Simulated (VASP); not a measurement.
Input of a VASP 6.6.1 run:

INCAR

```
PREC = Accurate ; ENCUT = 500
EDIFF = 1E-6 ; ISMEAR = 0
SIGMA = 0.02 ; LREAL = F
LASPH = T ; NELM = 120
ALGO = Normal ; ISIF = 2
LWAVE = F ; LCHARG = F
GGA = PS ; ISYM = 0
NBANDS = 11 ; GGA_COMPAT = F
```

File KPOINTS:

```
Automatic mesh
0
Gamma
  9 9 11
```

File POSCAR:

```
AlAs
1.0
    4.0010046249      0.0000000000      0.0000210222
   -2.0005023124      3.4649716459     -0.0000210222
    2.0005195861     -1.1550005215      3.2813668609
Al As
1 1
Direct
   -0.0002273431      0.0002273431      0.0006814806
    0.7502273431      0.2497726569      0.7493185194
```

Potentials or basis: VASP PAW PBE potentials, release 64 (Al, As).

Run with:

```bash
$ cat potpaw_PBE.64/Al/POTCAR potpaw_PBE.64/As/POTCAR > POTCAR
$ mpirun -np 1 vasp_std > vasp.out
```

Question: Estimate the band gap on the k mesh.

Answer: 1.37 eV (least direct gap 1.94 eV).

Question: Estimate the pressure.

Answer: 0.6 GPa.

Stress tensor (GPa, compression positive):
```
0.74 0.00 0.00
0.00 0.74 0.00
0.00 0.00 0.27
```

Caveat: the PAW data sets were made with another functional, which shifts forces and pressure a little. A k mesh can miss the band edges.

Cost: the PBEsol single point behind this (2 atoms in its input) took 6.5 min of wall time on one MPI rank of Intel Xeon 8259CL. The host was shared with other jobs, which can slow a run.
